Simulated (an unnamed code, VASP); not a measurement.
## Two plane-wave programs on SrTiO3

```
Sr Ti O
1.0
    -3.92592   -3.92592    0.00000
    -3.92592    3.92592    0.00000
     0.00000    0.00000   -3.92592
Sr Ti O
2 2 6
Direct
  0.00000 0.00000 0.00000
  0.50000 0.50000 0.00000
  0.00000 0.50000 0.50000
  0.50000 0.00000 0.50000
  0.75000 0.25000 0.50000
  0.25000 0.75000 0.50000
  0.75000 0.75000 0.50000
  0.25000 0.25000 0.50000
  0.00000 0.50000 0.00000
  0.50000 0.00000 0.00000
```

Alike in both runs: task single point; functional r2SCAN; k mesh 3 × 3 × 5; collinear spin.

|  | VASP | unnamed code |
| --- | --- | --- |
| version | VASP 6.6.1 | unnamed code |
| potentials or method | VASP PAW PBE potentials, release 64 (Sr_sv, Ti_sv, O) | PAW plane waves |
| plane-wave cutoff (eV) | 660 | 500 |
| occupations | fermi-dirac, width 0.1 eV | fermi-dirac |
| valence electrons in the cell | 80 | 80 |

|  | VASP | unnamed code | unnamed code less VASP |
| --- | --- | --- | --- |
| pressure (GPa) | -2.0 | -2.6 | -0.68 |

VASP's potentials were made for PBE, not for r2SCAN. The unnamed code's warnings: no starting moments.
